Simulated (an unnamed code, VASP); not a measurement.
## Be7Te: VASP beside the unnamed code

```
Be Te
1.0
     3.83587    0.00000    0.00000
    -1.91794    3.32196    0.00000
     0.00000    0.00000    7.24363
Be Te
7 1
Cartesian
  0.6352 1.1153 1.8791
  0.0000 2.2146 3.7522
  -1.2696 2.2142 1.8791
  0.6345 3.3144 1.8791
  3.1884 1.1106 0.0380
  1.2799 2.2060 0.0380
  1.2855 0.0054 0.0380
  0.0000 0.0000 4.8318
```

Alike in both runs: task relaxation of cell and atoms; functional PBE; k mesh 12 × 12 × 4; occupations gaussian, width 0.1 eV; no spin polarisation.

|  | VASP | unnamed code |
| --- | --- | --- |
| version | VASP 6.6.1 | unnamed code |
| potentials or method | VASP PAW PBE potentials, release 64 (Be, Te) | scalar-relativistic, plane waves, PAW |
| plane-wave cutoff (eV) | 600 | 420 |
| valence electrons in the cell | 20 | 30 |

|  | VASP | unnamed code | unnamed code less VASP |
| --- | --- | --- | --- |
| gap on the k mesh at the Fermi level, each at its own relaxed structure (eV) | none | none | - |
| relaxed volume (Å³/atom) | 11.55 | 11.54 | -0.005 |
| relaxed length of the cell vector where the two differ most in proportion (Å) | 3.843 | 3.843 | -0.0008 |

A gap of «none» marks a metal or a gap that the smearing closes. VASP's potentials hold 20 valence electrons a cell and the unnamed code's 30, so a difference there can come from the potentials and not from the codes.

Neither program's run includes spin-orbit coupling.

Run times:

|  | VASP | unnamed code |
| --- | --- | --- |
| wall time | not given | 74 s |
| run on | 1 core | 1 thread |
| processor | Intel Xeon 8259CL | Intel Xeon at 2.7 GHz |
| launch command | `mpirun -np 1 vasp_std > vasp.out` | `dft run input.yaml --threads 1 --pin off --max-ram 2560MiB --backend cpu --events-out ev --progress --plain --runs-dir out` |

Each time is that of a single run on a host shared with other jobs, which can slow it. The unnamed code's time covers its whole relaxation, of 5 steps. The unnamed code was a development build.
